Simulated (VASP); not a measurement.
Cu: single point with LDA

Cu:

```
Cu
1.0
     3.74544    0.00000    0.00285
     0.00000    3.74544    0.00000
    -1.87148    0.00000    1.57759
Cu
2
Direct
  0.00000 0.00000 0.00000
  0.50000 0.50000 0.00000
```

```
Program                : VASP 6.6.1
Task                   : single point
Functional             : LDA
Potentials or basis    : VASP PAW LDA potentials, release 64 (Cu_sv_GW)
Cutoff                 : 820 eV
k mesh                 : 9 × 9 × 21
Occupations            : gaussian, width 0.1 eV
Spin                   : no spin polarisation
Dipole correction      : no
Further INCAR settings : ALGO = Normal; EDIFF = 1e-06; NBANDS = 26
```

| Property | Result |
| --- | --- |
| Pressure | -3.3 GPa |
| Band gap on the k mesh | zero (bands 19 and 20 overlap by 6.63 eV) |

Stress tensor (GPa, compression positive):
```
-4.58  0.00 -0.03
 0.00 -4.74  0.00
-0.03  0.00 -0.70
```

Levels at points of the mesh, in eV from the Fermi level:
```csv
k point,band 17,band 18,band 19,band 20,band 21,band 22
"(0.00, 0.00, 0.00)",-1.86,-1.86,-1.40,0.19,6.03,15.18
```

It took 3.7 min on 1 thread of Intel(R) Xeon(R) 6975P-C (Granite Rapids), on a shared host, peak memory 0.59 GiB.

Caveat: the cell stands under tension.
